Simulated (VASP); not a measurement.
# HgTe (P3_221) in VASP: a series of runs

Runs on HgTe. Level: PBEsol. Tasks: single point.

Everything below comes from runs of VASP 6.6.1. Logs are shortened: lines on timing, memory, paths and dates and some standing lists are left out, and cuts for length are marked.

### 1 The cell of the first run

Symmetry: P3_221, No. 154, trigonal system. The conventional cell has a = 4.663 Å, b = 4.663 Å, c = 10.408 Å, α = 90.00°, β = 90.00°, γ = 120.00°. Within 3.7 Å of Hg (site symmetry 2) lie 6 Te at 2.72 to 3.68 Å. Within 3.7 Å of Te (site symmetry 2) lie 6 Hg at 2.72 to 3.68 Å.

### 2 Single point, PBEsol

The input, INCAR:

```
SYSTEM = HgTe
PREC = Accurate
ENCUT = 500
EDIFF = 1E-6
ISMEAR = 0
SIGMA = 0.01
LREAL = .False.
LASPH = .True.
NELM = 120
ALGO = Normal
ISIF = 2
LWAVE = .False.
LCHARG = .True.
GGA = PS
LELF = .True.
LVHAR = .True.
NBANDS = 36
GGA_COMPAT = .False.
```

The input, KPOINTS:

```
Automatic mesh
0
Gamma
  5 5 2
  0 0 0
```

The input, POSCAR:

```
HgTe
1.0
    4.6629260000      0.0000000000      0.0000000000
   -2.3314630000      4.0382120000      0.0000000000
    0.0000000000      0.0000000000     10.4080030000
Hg Te
3 3
Direct
    0.6883190000      0.6883190000      0.0000000000
    0.3116810000      0.0000000000      0.6666666667
    0.0000000000      0.3116810000      0.3333333333
    0.5137170000      0.5137170000      0.5000000000
    0.4862830000      0.0000000000      0.1666666667
    0.0000000000      0.4862830000      0.8333333333
```

Potentials or basis: VASP PAW PBE potentials, release 64 (Hg, Te).

Command:

```bash
> cat potpaw_PBE.64/Hg/POTCAR potpaw_PBE.64/Te/POTCAR > POTCAR
> mpirun -np 1 vasp_std > vasp.out
```

OUTCAR:

```text
SYSTEM = HgTe
   PREC = Accurate
   ENCUT = 500
   EDIFF = 1E-6
   ISMEAR = 0
   LREAL = .False.
   LASPH = .True.
   NELM = 120
   ISIF = 2
   GGA = PS

 ion  position               nearest neighbor table
   1  0.688  0.688  0.000-   5 2.72   6 2.72   5 3.34   6 3.34   6 3.68   5 3.68
   2  0.312  0.000  0.667-   6 2.72   4 2.72   6 3.34   4 3.34   6 3.68   4 3.68
   3  0.000  0.312  0.333-   5 2.72   4 2.72   5 3.34   4 3.34   4 3.68   5 3.68
   4  0.514  0.514  0.500-   2 2.72   3 2.72   2 3.34   3 3.34   3 3.68   2 3.68
   5  0.486  0.000  0.167-   3 2.72   1 2.72   3 3.34   1 3.34   3 3.68   1 3.68
   6  0.000  0.486  0.833-   2 2.72   1 2.72   2 3.34   1 3.34   1 3.68   2 3.68

  LATTYP: Found a hexagonal cell.
 ALAT       =     4.6629260000
 C/A-ratio  =     2.2320755251

  Lattice vectors:

 A1 = (   4.6629260000,   0.0000000000,   0.0000000000)
 A2 = (  -2.3314630000,   4.0382120000,   0.0000000000)
 A3 = (   0.0000000000,   0.0000000000,  10.4080030000)

Analysis of symmetry for initial positions (statically):
=====================================================================
 Subroutine PRICEL returns:
 Original cell was already a primitive cell.

 Routine SETGRP: Setting up the symmetry group for a
 hexagonal supercell.

 Subroutine GETGRP returns: Found  6 space group operations
 (whereof  2 operations were pure point group operations)
 out of a pool of 24 trial point group operations.

The static configuration has the point symmetry C_2 .
 The point group associated with its full space group is D_3 .

Analysis of symmetry for dynamics (positions and initial velocities):
=====================================================================
 Subroutine PRICEL returns:
 Original cell was already a primitive cell.

 Routine SETGRP: Setting up the symmetry group for a
 hexagonal supercell.

 Subroutine GETGRP returns: Found  6 space group operations
 (whereof  2 operations were pure point group operations)
 out of a pool of 24 trial point group operations.

The dynamic configuration has the point symmetry C_2 .
 The point group associated with its full space group is D_3 .

 Subroutine INISYM returns: Found  6 space group operations
 (whereof  2 operations are pure point group operations),
 and found     1 'primitive' translations

----------------------------------------------------------------------------------------

                                     Primitive cell

  volume of cell :     195.9815

  direct lattice vectors                    reciprocal lattice vectors
     4.662926000  0.000000000  0.000000000     0.214457617  0.123817175  0.000000000
    -2.331463000  4.038212000  0.000000000     0.000000000  0.247634349  0.000000000
     0.000000000  0.000000000 10.408003000     0.000000000  0.000000000  0.096079911

  length of vectors
     4.662926000  4.662925678 10.408003000     0.247634332  0.247634349  0.096079911

  position of ions in fractional coordinates (direct lattice)
     0.688319000  0.688319000  0.000000000
     0.311681000  0.000000000  0.666666667
     0.000000000  0.311681000  0.333333333
     0.513717000  0.513717000  0.500000000
     0.486283000  0.000000000  0.166666667
     0.000000000  0.486283000  0.833333333

  ion indices of the primitive-cell ions
   primitive index   ion index
                 1           1
                 2           2
                 3           3
                 4           4
                 5           5
                 6           6

----------------------------------------------------------------------------------------

 KPOINTS: Automatic mesh

Automatic generation of k-mesh.
 Grid dimensions read from file:
 generate k-points for:    5    5    2

 Generating k-lattice:

  Cartesian coordinates                     Fractional coordinates (reciprocal lattice)
     0.042891523  0.024763435  0.000000000     0.200000000  0.000000000  0.000000000
     0.000000000  0.049526870  0.000000000     0.000000000  0.200000000  0.000000000
     0.000000000  0.000000000  0.048039955     0.000000000  0.000000000  0.500000000

  Length of vectors
     0.049526866  0.049526870  0.048039955

  Shift w.r.t. Gamma in fractional coordinates (k-lattice)
     0.000000000  0.000000000  0.000000000

 Subroutine IBZKPT returns following result:
 ===========================================

 Found     10 irreducible k-points:

 Following reciprocal coordinates:
            Coordinates               Weight
  0.000000  0.000000  0.000000      1.000000
  0.200000 -0.000000  0.000000      6.000000
  0.400000 -0.000000  0.000000      6.000000
  0.200000  0.200000  0.000000      6.000000
  0.400000  0.200000  0.000000      6.000000
  0.000000  0.000000  0.500000      1.000000
  0.200000 -0.000000  0.500000      6.000000
  0.400000 -0.000000  0.500000      6.000000
  0.200000  0.200000  0.500000      6.000000
  0.400000  0.200000  0.500000      6.000000
   k-points           NKPTS =     10   k-points in BZ     NKDIM =     10   number of bands    NBANDS=     36
   number of dos      NEDOS =    301   number of ions     NIONS =      6
   total plane-waves  NPLWV = 103680
   dimension x,y,z NGX =    36 NGY =   36 NGZ =   80
   dimension x,y,z NGXF=    72 NGYF=   72 NGZF=  160
   ions per type =               3   3
   NGX,Y,Z   is equivalent  to a cutoff of  12.83, 12.83, 12.78 a.u.
   NGXF,Y,Z  is equivalent  to a cutoff of  25.67, 25.67, 25.56 a.u.
 SYSTEM =  HgTe
   PREC   = accura    normal or accurate (medium, high low for compatibility)
   ISTART =      0    job   : 0-new  1-cont  2-samecut
   ICHARG =      2    charge: 1-file 2-atom 10-const
   ISPIN  =      1    spin polarized calculation?
   LNONCOLLINEAR =      F non collinear calculations
   LSORBIT =      F    spin-orbit coupling
   LASPH  =      T    aspherical Exc in radial PAW
   ENCUT  =  500.0 eV  36.75 Ry    6.06 a.u.   8.50  8.50 18.98*2*pi/ulx,y,z
   NELM   =    120;   NELMIN=  2; NELMDL= -5     # of ELM steps
   EDIFF  = 0.1E-05   stopping-criterion for ELM
   LREAL  =      F    real-space projection
   EDIFFG = 0.1E-04   stopping-criterion for IOM
   NSW    =      0    number of steps for IOM
   IBRION =     -1    ionic relax: 0-MD 1-quasi-New 2-CG
   NFREE  =      0    steps in history (QN), initial steepest desc. (CG)
   ISIF   =      2    stress and relaxation
   ISYM   =      2    0-nonsym 1-usesym 2-fastsym
   POTIM  = 0.5000    time-step for ionic-motion
   TEBEG  =    0.0;   TEEND  =   0.0 temperature during run
   PSTRESS=    0.0 pullay stress
   NELECT =      54.0000    total number of electrons
   NUPDOWN=      -1.0000    fix difference up-down
   EMIN   =  10.00;   EMAX   =-10.00  energy-range for DOS
   EFERMI =   0.00;   METHOD = LEGACY
   ISMEAR =     0;   SIGMA  =   0.01  broadening in eV -4-tet -1-fermi 0-gaus
   EFERMI_NEDOS =   21; number of points for ismear=-14 and -15
   IALGO  =     38    algorithm
   IMIX   =      4    mixing-type and parameters
     AMIX     =   0.40;   BMIX     =  1.00
     AMIX_MAG =   1.60;   BMIX_MAG =  1.00
  volume/ion in A,a.u.               =      32.66       220.42
  Fermi-wavevector in a.u.,A,eV,Ry     =   1.065290  2.013106 15.440465  1.134842
  Thomas-Fermi vector in A             =   2.200836
   LORBIT       =      0    0 simple, 1 ext, 2 COOP (PROOUT), +10 PAW based schemes
   GGA     = PS    functional components
   LHFCALC =     F    Hartree Fock is set to
   AEXX    =    0.0000 exact exchange contribution
   IVDW    =     0    specifies the selected vdW correction
   LEPSILON=     F    determine dielectric tensor
   LRPA    =     F    only Hartree local field effects (RPA)
 non-spin polarized calculation
 Gauss-broadening in eV      SIGMA  =   0.01
  energy-cutoff  :      500.00
  volume of cell :      195.98
 maximum number of plane-waves:      5018
 NGX is ok and might be reduce to    36
   NGX = 17   NGY = 17   NGZ = 37

 number of electron      54.0000001 magnetization

 Free energy of the ion-electron system (eV)
  ---------------------------------------------------
  ext. energy  EPLUGINS =         0.00000000
  ---------------------------------------------------
  free energy    TOTEN  =       -12.74943442 eV

  energy without entropy =      -12.74943442  energy(sigma->0) =      -12.74943442

 E-fermi :   3.1640     XC(G=0):  -9.2777

 val. band max:        3.0780661693   @ k =   0.0000   0.0000   0.5000
 cond. band min:       3.7110559744   @ k =   0.0000   0.0000   0.0000
 fundamental gap:      0.6329898051
 Fermi energy:         3.1639783313

 k-point     1 :       0.0000    0.0000    0.0000
  band No.  band energies     occupation
      1      -8.8211      2.00000
      2      -7.9663      2.00000
      3      -7.9663      2.00000
      4      -4.1905      2.00000
      5      -4.1905      2.00000
      6      -3.9239      2.00000
[... 28 lines left out ...]
     35       7.5413      0.00000
     36       8.2629      0.00000

 k-point     2 :       0.2000   -0.0000    0.0000
  band No.  band energies     occupation
      1      -8.6430      2.00000
      2      -7.9433      2.00000
      3      -7.8924      2.00000
      4      -4.2239      2.00000
      5      -4.2032      2.00000
      6      -3.8891      2.00000
[... 28 lines left out ...]
     35       7.8075      0.00000
     36       8.2658      0.00000

 k-point     3 :       0.4000   -0.0000    0.0000
  band No.  band energies     occupation
      1      -8.2779      2.00000
      2      -7.9493      2.00000
      3      -7.7680      2.00000
      4      -4.1978      2.00000
      5      -4.1542      2.00000
      6      -3.8982      2.00000
[... 28 lines left out ...]
     35       8.6733      0.00000
     36       9.1642      0.00000
[... 196 lines left out ...]
 k-point     9 :       0.2000    0.2000    0.5000
  band No.  band energies     occupation
      1      -8.2421      2.00000
      2      -8.1854      2.00000
      3      -7.6575      2.00000
      4      -4.4648      2.00000
      5      -3.8716      2.00000
      6      -3.8091      2.00000
[... 28 lines left out ...]
     35       8.5541      0.00000
     36       8.7376      0.00000

 k-point    10 :       0.4000    0.2000    0.5000
  band No.  band energies     occupation
      1      -8.0976      2.00000
      2      -8.0016      2.00000
      3      -7.7387      2.00000
      4      -4.4425      2.00000
      5      -3.8387      2.00000
      6      -3.8080      2.00000
[... 28 lines left out ...]
     35       8.3543      0.00000
     36       9.4917      0.00000

------------------------ aborting loop because EDIFF is reached ----------------------------------------

  FORCE on cell =-STRESS in cart. coord.  units (eV):
  Direction    XX          YY          ZZ          XY          YZ          ZX
  --------------------------------------------------------------------------------------
  -------------------------------------------------------------------------------------
  Total       -1.7210546     -1.7210542     -2.0270783      0.0000000      0.0000000     -0.0000000
  in kB      -14.0698729    -14.0698703    -16.5716614      0.0000000      0.0000000     -0.0000000
  external PRESSURE =     -14.9038015 kB  Pullay stress =       0.0000000 kB

 VOLUME and BASIS-vectors are now :
 -----------------------------------------------------------------------------
  energy-cutoff  :      500.00
  volume of cell :      195.98
      direct lattice vectors                 reciprocal lattice vectors
     4.662926000  0.000000000  0.000000000     0.214457617  0.123817175  0.000000000
    -2.331463000  4.038212000  0.000000000     0.000000000  0.247634349  0.000000000
     0.000000000  0.000000000 10.408003000     0.000000000  0.000000000  0.096079911

 POSITION                                       TOTAL-FORCE (eV/Angst)
 -----------------------------------------------------------------------------------
      1.60479      2.77958      0.00000        -0.018362     -0.031804     -0.000000
      1.45335      0.00000      6.93867         0.036725      0.000000      0.000000
     -0.72667      1.25863      3.46933        -0.018362      0.031804      0.000000
      1.19771      2.07450      5.20400         0.007470      0.012939     -0.000000
      2.26750      0.00000      1.73467        -0.014941      0.000000     -0.000000
     -1.13375      1.96371      8.67334         0.007470     -0.012939     -0.000000
 -----------------------------------------------------------------------------------
    total drift:                                0.000002      0.000002      0.000000

  FREE ENERGIE OF THE ION-ELECTRON SYSTEM (eV)
  ---------------------------------------------------
  free  energy   TOTEN  =       -12.7494344199 eV

  energy  without entropy=      -12.7494344199  energy(sigma->0) =      -12.74943442
```

It took 70 s on 1 thread of Intel Xeon (Emerald Rapids), shared host; peak memory 0.32 GiB.

Results:

```
Free energy            : -12.7494 eV
Pressure               : -1.5 GPa
Largest force          : 0.037 eV/Å
Band gap on the k mesh : 0.63 eV (least direct gap 0.81 eV)
```

Forces on the atoms (eV/Å):
```
Hg  -0.018 -0.032  0.000
Hg   0.037  0.000  0.000
Hg  -0.018  0.032  0.000
Te   0.007  0.013  0.000
Te  -0.015  0.000  0.000
Te   0.007 -0.013  0.000
```

Caveat: the PAW data sets were made with another functional, which shifts forces and pressure a little; spin-orbit coupling is left out, which moves the levels of the heavy elements. A k mesh can miss the band edges.

### 3 Single point, PBEsol

This run uses another cell than the first one, of 30.70 Å³/atom.

The input, INCAR:

```
PREC = Accurate
ENCUT = 500
EDIFF = 1E-6
ISMEAR = 0
SIGMA = 0.01
LREAL = False
LASPH = True
NELM = 120
ALGO = Normal
ISIF = 2
LWAVE = False
LCHARG = False
GGA = PS
NBANDS = 36
GGA_COMPAT = False
```

The input, KPOINTS:

```
Automatic mesh
0
Gamma
  5 5 2
```

Changes to POSCAR since step 2:

```diff
@@ -2,5 +2,5 @@
 1.0
-    4.6629260000      0.0000000000      0.0000000000
-   -2.3314630000      4.0382120000      0.0000000000
-    0.0000000000      0.0000000000     10.4080030000
+    4.5677375356      0.0000000000      0.0000000000
+   -2.2838687678      3.9557763792      0.0000000000
+    0.0000000000      0.0000000000     10.1955351583
 Hg Te
```

Potentials or basis: VASP PAW PBE potentials, release 64 (Hg, Te).

Command:

```bash
> cat potpaw_PBE.64/Hg/POTCAR potpaw_PBE.64/Te/POTCAR > POTCAR
> mpirun -np 1 vasp_std > vasp.out
```

Wall time 58 s (1 thread of Intel Xeon 8481C, shared host); peak memory 0.32 GiB.

The run converged. Its results:

* Free energy: -12.7566 eV
* Pressure: 1.4 GPa
* Largest force: 0.473 eV/Å
* Band gap on the k mesh: 0.74 eV (least direct gap 0.93 eV)

Forces on the atoms (eV/Å):
```
Hg  -0.044 -0.077  0.000
Hg   0.089  0.000  0.000
Hg  -0.044  0.077  0.000
Te   0.237  0.410  0.000
Te  -0.473  0.000  0.000
Te   0.237 -0.410  0.000
```

Stress tensor (GPa, compression positive):
```
1.26 0.00 0.00
0.00 1.26 0.00
0.00 0.00 1.61
```

Levels at points of the mesh, in eV from the valence-band top:
```
           k point  band 23  band 24  band 25  band 26  band 27  band 28  band 29  band 30  band 31  band 32
(0.00, 0.00, 0.00)    -1.35    -1.35    -0.22    -0.19    -0.19     0.74     2.18     2.18     3.08     3.08
(0.00, 0.00, 0.50)    -1.36    -1.36    -0.27    -0.27     0.00     1.60     1.60     1.89     2.79     3.89
```

Caveat: the PAW data sets were made with another functional, which shifts forces and pressure a little; spin-orbit coupling is left out, which moves the levels of the heavy elements. A k mesh can miss the band edges.
